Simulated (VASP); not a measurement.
Zn: relaxation of cell and atoms with PBEsol

Zn:

```
Zn
1.0
     2.67000    0.00000    0.00000
    -1.33500    2.31229    0.00000
     0.00000    0.00000    4.96600
Zn
2
Direct
  0.33333 0.66667 0.25000
  0.66667 0.33333 0.75000
```

```yaml
Program: VASP 6.6.1
Task: relaxation of cell and atoms
Functional: PBEsol
Potentials_or_basis: VASP PAW PBE potentials, release 64 (Zn)
Cutoff: 600 eV
k_mesh: 14 × 14 × 7
Occupations: methfessel-paxton, width 0.1 eV
Spin: no spin polarisation
Dipole_correction: no
Further_INCAR_settings: ALGO = Normal; EDIFF = 1e-06; IBRION = 2; EDIFFG = -0.01; NSW = 80; ISIF = 3
```

```yaml
Relaxed_volume: 14.07 Å³/atom
Relaxed_cell: a = 2.644 Å, b = 2.644 Å, c = 4.648 Å, α = 90.00°, β = 90.00°, γ = 120.00°
Space_group_after_relaxing_to_0.1_Å: P6_3/mmc (No. 194)
Energy_gained_by_relaxing: 25.2 meV/atom
Ionic_steps: 12
Pressure_after_relaxing: 0.1 GPa
Band_gap_on_the_k_mesh: zero (bands 12 and 13 overlap by 3.69 eV)
```

Step by step:
```tsv
step	energy change (eV)	largest force (eV/Å)	pressure (GPa)	volume (Å³)
1	0.0000	0.0000	-5.54	30.66
2	-0.0426	0.0000	0.42	28.37
3	-0.0426	0.0000	0.07	28.45
4	-0.0471	0.0000	0.17	28.31
5	-0.0479	0.0000	0.23	28.24
6	-0.0492	0.0000	0.34	28.11
7	-0.0471	0.0000	0.78	27.83
8	-0.0499	0.0000	0.42	28.04
9	-0.0497	0.0000	0.66	27.94
10	-0.0502	0.0000	0.61	28.00
11	-0.0501	0.0000	-0.50	28.30
12	-0.0504	0.0000	0.07	28.13
```

Final structure:
```
Zn
1.0
     2.64370    0.00000    0.00000
    -1.32185    2.28951    0.00000
     0.00000    0.00000    4.64825
Zn
2
Direct
  0.33333 0.66667 0.25000
  0.66667 0.33333 0.75000
```

Levels at points of the mesh, in eV from the Fermi level:
```
           k point  band 8  band 9  band 10  band 11  band 12  band 13  band 14  band 15  band 16
(0.00, 0.00, 0.00)   -7.56   -7.56    -7.25    -7.25    -3.85    -2.38    16.25    17.20    17.20
(0.50, 0.00, 0.00)   -7.23   -7.11    -7.08    -3.37    -2.57     3.12     3.55     4.82     5.93
```

Wall time 5.3 min on 1 thread of Intel(R) Xeon(R) Platinum 8259CL CPU @ 2.50GHz (Skylake/Cascade Lake) (shared host), peak memory 0.2 GiB.

Caveat: the PAW data sets were made with another functional, which shifts forces and pressure a little.
